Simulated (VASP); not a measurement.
# Ta2Tl (C15 type) (Fd-3m) in VASP: notebook

The runs below take Ta2Tl (C15 type) through single point, relaxation of cell and atoms, with PBEsol.

All numbers are computed with VASP 6.6.1; they aren't measurements. Logs are shortened: lines on timing, memory, paths and dates and some standing lists are left out, and cuts for length are marked.

## 1. The cell of the first run

Symmetry: Fd-3m, No. 227, cubic system. The conventional cell has a = 7.850 Å, b = 7.850 Å, c = 7.850 Å, α = 90.00°, β = 90.00°, γ = 90.00°. Within 4.3 Å of Tl (site symmetry -43m) lie 12 Ta at 3.25 Å and 4 Tl at 3.40 Å. Within 3.7 Å of Ta (site symmetry -3m) lie 6 Ta at 2.78 Å and 6 Tl at 3.25 Å.

## 2. Single point, PBEsol

The input, INCAR:

```
SYSTEM = Ta2Tl
  ALGO = Normal
  EDIFF = 1E-6
  ENCUT = 520
  GGA = PS
  ISIF = 2
  ISMEAR = -1
  LASPH = .True.
  LCHARG = .True.
  LELF = .True.
  LREAL = .False.
  LVHAR = .True.
  LWAVE = .False.
  NBANDS = 44
  NELM = 80
  PREC = Accurate
  SIGMA = 0.05
```

The input, KPOINTS:

```
k-points
0
Gamma
  7 7 7
  0 0 0
```

The input, POSCAR:

```
Ta2Tl
1.0
    0.0000000000      3.9250271880      3.9250271880
    3.9250271880      0.0000000000      3.9250271880
    3.9250271880      3.9250271880      0.0000000000
Tl Ta
2 4
Direct
    0.1250000000      0.1250000000      0.1250000000
   -0.1250000000     -0.1250000000     -0.1250000000
    0.5000000000      0.5000000000      0.5000000000
    0.5000000000      0.5000000000      0.0000000000
    0.5000000000      0.0000000000      0.5000000000
    0.0000000000      0.5000000000      0.5000000000
```

Potentials or basis: VASP PAW PBE potentials, release 64 (Tl_d, Ta_pv).

Command:

```bash
$ cat potpaw_PBE.64/Tl_d/POTCAR potpaw_PBE.64/Ta_pv/POTCAR > POTCAR
$ mpirun -np 1 vasp_std > vasp.out
```

OUTCAR:

```text
SYSTEM = Ta2Tl
   EDIFF = 1E-6
   ENCUT = 520
   GGA = PS
   ISIF = 2
   ISMEAR = -1
   LASPH = .True.
   LREAL = .False.
   NELM = 80
   PREC = Accurate

 ion  position               nearest neighbor table
   1  0.125  0.125  0.125-   4 3.25   5 3.25   6 3.25   3 3.25   5 3.25   6 3.25   3 3.25   4 3.25
                             6 3.25   3 3.25   4 3.25   5 3.25   2 3.40   2 3.40   2 3.40   2 3.40
   2  0.875  0.875  0.875-   3 3.25   4 3.25   5 3.25   3 3.25   4 3.25   6 3.25   3 3.25   5 3.25
                             6 3.25   4 3.25   5 3.25   6 3.25   1 3.40   1 3.40   1 3.40   1 3.40
   3  0.500  0.500  0.500-   4 2.78   5 2.78   6 2.78   4 2.78   5 2.78   6 2.78   2 3.25   1 3.25
                             2 3.25   1 3.25   2 3.25   1 3.25
   4  0.500  0.500  0.000-   3 2.78   3 2.78   5 2.78   6 2.78   5 2.78   6 2.78   1 3.25   2 3.25
                             2 3.25   1 3.25   2 3.25   1 3.25
   5  0.500  0.000  0.500-   3 2.78   4 2.78   3 2.78   4 2.78   6 2.78   6 2.78   1 3.25   1 3.25
                             2 3.25   1 3.25   2 3.25   2 3.25
   6  0.000  0.500  0.500-   3 2.78   4 2.78   5 2.78   3 2.78   4 2.78   5 2.78   1 3.25   2 3.25
                             1 3.25   2 3.25   1 3.25   2 3.25

  LATTYP: Found a face centered cubic cell.
 ALAT       =     7.8500543760

  Lattice vectors:

 A1 = (   0.0000000000,   3.9250271880,   3.9250271880)
 A2 = (   3.9250271880,   0.0000000000,   3.9250271880)
 A3 = (   3.9250271880,   3.9250271880,   0.0000000000)

Analysis of symmetry for initial positions (statically):
=====================================================================
 Subroutine PRICEL returns:
 Original cell was already a primitive cell.

 Routine SETGRP: Setting up the symmetry group for a
 face centered cubic supercell.

 Subroutine GETGRP returns: Found 48 space group operations
 (whereof 12 operations were pure point group operations)
 out of a pool of 48 trial point group operations.

The static configuration has the point symmetry D_3d.
 The point group associated with its full space group is O_h .

Analysis of symmetry for dynamics (positions and initial velocities):
=====================================================================
 Subroutine PRICEL returns:
 Original cell was already a primitive cell.

 Routine SETGRP: Setting up the symmetry group for a
 face centered cubic supercell.

 Subroutine GETGRP returns: Found 48 space group operations
 (whereof 12 operations were pure point group operations)
 out of a pool of 48 trial point group operations.

The dynamic configuration has the point symmetry D_3d.
[... 108 lines left out ...]
   NFREE  =      0    steps in history (QN), initial steepest desc. (CG)
   ISIF   =      2    stress and relaxation
   ISYM   =      2    0-nonsym 1-usesym 2-fastsym
   POTIM  = 0.5000    time-step for ionic-motion
   TEBEG  =    0.0;   TEEND  =   0.0 temperature during run
   PSTRESS=    0.0 pullay stress
   NELECT =      70.0000    total number of electrons
   NUPDOWN=      -1.0000    fix difference up-down
   EMIN   =  10.00;   EMAX   =-10.00  energy-range for DOS
   EFERMI =   0.00;   METHOD = LEGACY
   ISMEAR =    -1;   SIGMA  =   0.05  broadening in eV -4-tet -1-fermi 0-gaus
   EFERMI_NEDOS =   21; number of points for ismear=-14 and -15
   IALGO  =     38    algorithm
   IMIX   =      4    mixing-type and parameters
     AMIX     =   0.40;   BMIX     =  1.00
     AMIX_MAG =   1.60;   BMIX_MAG =  1.00
  volume/ion in A,a.u.               =      20.16       136.02
  Fermi-wavevector in a.u.,A,eV,Ry     =   1.364337  2.578222 25.326078  1.861414
  Thomas-Fermi vector in A             =   2.490661
   LORBIT       =      0    0 simple, 1 ext, 2 COOP (PROOUT), +10 PAW based schemes
   GGA     = PS    functional components
   LHFCALC =     F    Hartree Fock is set to
   AEXX    =    0.0000 exact exchange contribution
   IVDW    =     0    specifies the selected vdW correction
   LEPSILON=     F    determine dielectric tensor
   LRPA    =     F    only Hartree local field effects (RPA)
 non-spin polarized calculation
  energy-cutoff  :      520.00
  volume of cell :      120.94
 maximum number of plane-waves:      3287
 NGX is ok and might be reduce to    42

 number of electron      69.9999985 magnetization

 Free energy of the ion-electron system (eV)
  ---------------------------------------------------
  ext. energy  EPLUGINS =         0.00000000
  ---------------------------------------------------
  free energy    TOTEN  =       -51.91704349 eV

  energy without entropy =      -51.86239739  energy(sigma->0) =      -51.88972044

 E-fermi :   6.7677     XC(G=0): -12.1191

 val. band max:        6.7490118568   @ k =   0.4286   0.2857   0.1429
 cond. band min:       6.7854034314   @ k =  -0.4286   0.4286   0.1429
 fundamental gap:      0.0363915745
 Fermi energy:         6.7677260484

 k-point     1 :       0.0000    0.0000    0.0000
  band No.  band energies     occupation
      1     -28.2957      2.00000
      2     -27.8158      2.00000
      3     -27.8158      2.00000
      4     -27.8158      2.00000
      5     -27.6577      2.00000
      6     -27.6577      2.00000
[... 929 lines left out ...]
     43       9.6089      0.00000
     44      10.0401      0.00000

------------------------ aborting loop because EDIFF is reached ----------------------------------------

  FORCE on cell =-STRESS in cart. coord.  units (eV):
  Direction    XX          YY          ZZ          XY          YZ          ZX
  --------------------------------------------------------------------------------------
  -------------------------------------------------------------------------------------
  Total        0.0554683      0.0554683      0.0554683     -0.0000000     -0.0000000      0.0000000
  in kB        0.7348477      0.7348477      0.7348477     -0.0000000     -0.0000000      0.0000000
  external PRESSURE =       0.7348477 kB  Pullay stress =       0.0000000 kB

 VOLUME and BASIS-vectors are now :
 -----------------------------------------------------------------------------
  energy-cutoff  :      520.00
  volume of cell :      120.94
      direct lattice vectors                 reciprocal lattice vectors
     0.000000000  3.925027188  3.925027188    -0.127387653  0.127387653  0.127387653
     3.925027188  0.000000000  3.925027188     0.127387653 -0.127387653  0.127387653
     3.925027188  3.925027188  0.000000000     0.127387653  0.127387653 -0.127387653

 POSITION                                       TOTAL-FORCE (eV/Angst)
 -----------------------------------------------------------------------------------
      0.98126      0.98126      0.98126         0.000000     -0.000000      0.000000
      6.86880      6.86880      6.86880        -0.000000      0.000000     -0.000000
      3.92503      3.92503      3.92503        -0.000000     -0.000000      0.000000
      1.96251      1.96251      3.92503        -0.000000     -0.000000      0.000000
      1.96251      3.92503      1.96251        -0.000000     -0.000000      0.000000
      3.92503      1.96251      1.96251        -0.000000     -0.000000      0.000000
 -----------------------------------------------------------------------------------
    total drift:                                0.000000      0.000000      0.000000

  FREE ENERGIE OF THE ION-ELECTRON SYSTEM (eV)
  ---------------------------------------------------
  free  energy   TOTEN  =       -51.9170434880 eV

  energy  without entropy=      -51.8623973903  energy(sigma->0) =      -51.88972044
```

OSZICAR:

```text
N       E                     dE             d eps       ncg     rms          rms(c)
DAV:   1     0.631676716264E+03    0.63168E+03   -0.38809E+04  1760   0.163E+03
DAV:   2    -0.254325338332E+02   -0.65711E+03   -0.64235E+03  1928   0.459E+02
DAV:   3    -0.537267384210E+02   -0.28294E+02   -0.27591E+02  2112   0.852E+01
DAV:   4    -0.543961848982E+02   -0.66945E+00   -0.66247E+00  2144   0.113E+01
DAV:   5    -0.544111744390E+02   -0.14990E-01   -0.14963E-01  2192   0.149E+00    0.266E+01
DAV:   6    -0.524390086485E+02    0.19722E+01   -0.24607E+00  2060   0.898E+00    0.142E+01
DAV:   7    -0.519260642855E+02    0.51294E+00   -0.18791E+00  2064   0.705E+00    0.229E+00
DAV:   8    -0.519189698371E+02    0.70944E-02   -0.73607E-02  2116   0.140E+00    0.101E+00
DAV:   9    -0.519170316725E+02    0.19382E-02   -0.55760E-03  2152   0.344E-01    0.220E-01
DAV:  10    -0.519170583200E+02   -0.26647E-04   -0.50098E-04  2192   0.984E-02    0.734E-02
DAV:  11    -0.519170420836E+02    0.16236E-04   -0.77627E-05  2112   0.460E-02    0.216E-02
DAV:  12    -0.519170437994E+02   -0.17157E-05   -0.37070E-06  1828   0.876E-03    0.367E-03
DAV:  13    -0.519170434880E+02    0.31136E-06   -0.32317E-07  1168   0.323E-03
   1 F= -.51917043E+02 E0= -.51889720E+02  d E =-.546461E-01
```

Wall time 77 s (1 thread of Intel Xeon 6975P-C (Granite Rapids), shared host); peak memory 0.29 GiB.

What came out:

```yaml
Free_energy: -51.9170 eV
Pressure: 0.1 GPa
Band_gap_on_the_k_mesh: zero (bands 35 and 36 overlap by 0.62 eV)
```

Caveat: the PAW data sets were made with another functional, which shifts forces and pressure a little; spin-orbit coupling is left out, which moves the levels of the heavy elements.

## 3. Single point, PBEsol

The input, INCAR:

```
PREC = Accurate ; ENCUT = 520
EDIFF = 1E-6 ; ISMEAR = -1
SIGMA = 0.05 ; LREAL = False
LASPH = True ; NELM = 60
ALGO = Normal ; ISIF = 2
LWAVE = False ; LCHARG = True
GGA = PS ; LELF = True
LVHAR = True ; NBANDS = 44
```

The input, KPOINTS:

```
Automatic mesh
0
Gamma
  7 7 7
```

POSCAR is that of step 2.

Potentials or basis: VASP PAW PBE potentials, release 64 (Tl_d, Ta_pv).

Command:

```bash
$ cat potpaw_PBE.64/Tl_d/POTCAR potpaw_PBE.64/Ta_pv/POTCAR > POTCAR
$ mpirun -np 1 vasp_std > vasp.out
```

OUTCAR:

```text
PREC = Accurate
   ENCUT = 520
   EDIFF = 1E-6
   ISMEAR = -1
   LREAL = False
   LASPH = True
   NELM = 60
   ISIF = 2
   GGA = PS

 ion  position               nearest neighbor table
   1  0.125  0.125  0.125-   4 3.25   5 3.25   6 3.25   3 3.25   5 3.25   6 3.25   3 3.25   4 3.25
                             6 3.25   3 3.25   4 3.25   5 3.25   2 3.40   2 3.40   2 3.40   2 3.40
   2  0.875  0.875  0.875-   3 3.25   4 3.25   5 3.25   3 3.25   4 3.25   6 3.25   3 3.25   5 3.25
                             6 3.25   4 3.25   5 3.25   6 3.25   1 3.40   1 3.40   1 3.40   1 3.40
   3  0.500  0.500  0.500-   4 2.78   5 2.78   6 2.78   4 2.78   5 2.78   6 2.78   2 3.25   1 3.25
                             2 3.25   1 3.25   2 3.25   1 3.25
   4  0.500  0.500  0.000-   3 2.78   3 2.78   5 2.78   6 2.78   5 2.78   6 2.78   1 3.25   2 3.25
                             2 3.25   1 3.25   2 3.25   1 3.25
   5  0.500  0.000  0.500-   3 2.78   4 2.78   3 2.78   4 2.78   6 2.78   6 2.78   1 3.25   1 3.25
                             2 3.25   1 3.25   2 3.25   2 3.25
   6  0.000  0.500  0.500-   3 2.78   4 2.78   5 2.78   3 2.78   4 2.78   5 2.78   1 3.25   2 3.25
                             1 3.25   2 3.25   1 3.25   2 3.25

  LATTYP: Found a face centered cubic cell.
 ALAT       =     7.8500543760

  Lattice vectors:

 A1 = (   0.0000000000,   3.9250271880,   3.9250271880)
[... 190 lines left out ...]
  band No.  band energies     occupation
      1     -28.2957      2.00000
      2     -27.8158      2.00000
      3     -27.8158      2.00000
      4     -27.8158      2.00000
      5     -27.6577      2.00000
      6     -27.6577      2.00000
[... 929 lines left out ...]
     43       9.6089      0.00000
     44      10.0401      0.00000

------------------------ aborting loop because EDIFF is reached ----------------------------------------

  FORCE on cell =-STRESS in cart. coord.  units (eV):
  Direction    XX          YY          ZZ          XY          YZ          ZX
  --------------------------------------------------------------------------------------
  -------------------------------------------------------------------------------------
  Total        0.0554683      0.0554683      0.0554683     -0.0000000     -0.0000000      0.0000000
  in kB        0.7348477      0.7348477      0.7348477     -0.0000000     -0.0000000      0.0000000
  external PRESSURE =       0.7348477 kB  Pullay stress =       0.0000000 kB

 VOLUME and BASIS-vectors are now :
 -----------------------------------------------------------------------------
  energy-cutoff  :      520.00
  volume of cell :      120.94
      direct lattice vectors                 reciprocal lattice vectors
     0.000000000  3.925027188  3.925027188    -0.127387653  0.127387653  0.127387653
     3.925027188  0.000000000  3.925027188     0.127387653 -0.127387653  0.127387653
     3.925027188  3.925027188  0.000000000     0.127387653  0.127387653 -0.127387653

 POSITION                                       TOTAL-FORCE (eV/Angst)
 -----------------------------------------------------------------------------------
      0.98126      0.98126      0.98126         0.000000     -0.000000      0.000000
      6.86880      6.86880      6.86880        -0.000000      0.000000     -0.000000
      3.92503      3.92503      3.92503        -0.000000     -0.000000      0.000000
      1.96251      1.96251      3.92503        -0.000000     -0.000000      0.000000
      1.96251      3.92503      1.96251        -0.000000     -0.000000      0.000000
      3.92503      1.96251      1.96251        -0.000000     -0.000000      0.000000
 -----------------------------------------------------------------------------------
    total drift:                                0.000000      0.000000      0.000000

  FREE ENERGIE OF THE ION-ELECTRON SYSTEM (eV)
  ---------------------------------------------------
  free  energy   TOTEN  =       -51.9170434880 eV

  energy  without entropy=      -51.8623973903  energy(sigma->0) =      -51.88972044
```

OSZICAR:

```text
N       E                     dE             d eps       ncg     rms          rms(c)
DAV:   1     0.631676716264E+03    0.63168E+03   -0.38809E+04  1760   0.163E+03
DAV:   2    -0.254325338332E+02   -0.65711E+03   -0.64235E+03  1928   0.459E+02
DAV:   3    -0.537267384210E+02   -0.28294E+02   -0.27591E+02  2112   0.852E+01
DAV:   4    -0.543961848982E+02   -0.66945E+00   -0.66247E+00  2144   0.113E+01
DAV:   5    -0.544111744390E+02   -0.14990E-01   -0.14963E-01  2192   0.149E+00    0.266E+01
DAV:   6    -0.524390086485E+02    0.19722E+01   -0.24607E+00  2060   0.898E+00    0.142E+01
DAV:   7    -0.519260642855E+02    0.51294E+00   -0.18791E+00  2064   0.705E+00    0.229E+00
DAV:   8    -0.519189698371E+02    0.70944E-02   -0.73607E-02  2116   0.140E+00    0.101E+00
DAV:   9    -0.519170316725E+02    0.19382E-02   -0.55760E-03  2152   0.344E-01    0.220E-01
DAV:  10    -0.519170583200E+02   -0.26647E-04   -0.50098E-04  2192   0.984E-02    0.734E-02
DAV:  11    -0.519170420836E+02    0.16236E-04   -0.77627E-05  2112   0.460E-02    0.216E-02
DAV:  12    -0.519170437994E+02   -0.17157E-05   -0.37070E-06  1828   0.876E-03    0.367E-03
DAV:  13    -0.519170434880E+02    0.31136E-06   -0.32317E-07  1168   0.323E-03
   1 F= -.51917043E+02 E0= -.51889720E+02  d E =-.546461E-01
```

Wall time 73 s (1 thread of Intel Xeon 6975P-C (Granite Rapids), shared host); peak memory 0.29 GiB.

Results:

```
Free energy            : -51.9170 eV
Pressure               : 0.1 GPa
Band gap on the k mesh : zero (bands 35 and 36 overlap by 0.62 eV)
```

Caveat: the PAW data sets were made with another functional, which shifts forces and pressure a little; spin-orbit coupling is left out, which moves the levels of the heavy elements.

## 4. Relaxation of cell and atoms, PBEsol

This run uses another cell than the first one, of 21.12 Å³/atom.

The input, INCAR:

```
ALGO = Normal
EDIFF = 1E-7
EDIFFG = -0.005
ENCUT = 600
GGA = PS
IBRION = 2
ISIF = 3
ISMEAR = -1
LASPH = T
LCHARG = F
LREAL = F
LWAVE = F
NELM = 100
NSW = 70
PREC = Accurate
SIGMA = 0.05
```

The input, KPOINTS:

```
k-points
0
Gamma
  7 7 7
```

POSCAR: that of step 3 with these lines changed.

```diff
@@ -2,5 +2,5 @@
 1.0
-    0.0000000000      3.9250271880      3.9250271880
-    3.9250271880      0.0000000000      3.9250271880
-    3.9250271880      3.9250271880      0.0000000000
+    0.0000000000      3.9866993640      3.9866993640
+    3.9866993640      0.0000000000      3.9866993640
+    3.9866993640      3.9866993640      0.0000000000
 Tl Ta
```

Command:

```bash
$ cat potpaw_PBE.64/Tl_d/POTCAR potpaw_PBE.64/Ta_pv/POTCAR > POTCAR
$ mpirun -np 1 vasp_std > vasp.out
```

Wall time 4.3 min (1 thread of Intel Xeon 6975P-C (Granite Rapids), shared host); peak memory 0.39 GiB.

It converged, with:

```
Free energy                           : -51.9190 eV
Relaxed volume                        : 20.17 Å³/atom
Relaxed cell                          : a = 5.552 Å, b = 5.552 Å, c = 5.552 Å, α = 60.00°, β = 60.00°, γ = 60.00°
Space group after relaxing (to 0.1 Å) : Fd-3m (No. 227)
Energy gained by relaxing             : 17.3 meV/atom
Ionic steps                           : 4
Pressure after relaxing               : 0.0 GPa
Band gap on the k mesh                : zero (bands 35 and 36 overlap by 0.62 eV)
```

Step by step:
```
step  energy change (eV)  largest force (eV/Å)  pressure (GPa)  volume (Å³)
   1              0.0000                0.0000           -5.65       126.73
   2              0.1140                0.0000            9.83       113.55
   3             -0.1040                0.0000           -0.10       121.14
   4             -0.1040                0.0000            0.02       121.03
```

Final structure:
```yaml
crystal:
  lattice:
    - [0.00000, 3.92602, 3.92602]
    - [3.92602, 0.00000, 3.92602]
    - [3.92602, 3.92602, 0.00000]
  atoms:
    - { symbol: Tl, position: [0.12500, 0.12500, 0.12500] }
    - { symbol: Tl, position: [0.87500, 0.87500, 0.87500] }
    - { symbol: Ta, position: [0.50000, 0.50000, 0.50000] }
    - { symbol: Ta, position: [0.50000, 0.50000, 0.00000] }
    - { symbol: Ta, position: [0.50000, 0.00000, 0.50000] }
    - { symbol: Ta, position: [0.00000, 0.50000, 0.50000] }
```

Levels at points of the mesh, in eV from the Fermi level:
```tsv
k point	band 32	band 33	band 34	band 35	band 36	band 37	band 38	band 39
(0.00, 0.00, 0.00)	-1.55	-1.55	0.45	0.45	0.45	2.36	3.05	3.05
```

Caveat: the PAW data sets were made with another functional, which shifts forces and pressure a little; spin-orbit coupling is left out, which moves the levels of the heavy elements.

The gap in the log of VASP goes by the Fermi energy; the results here count the filled bands.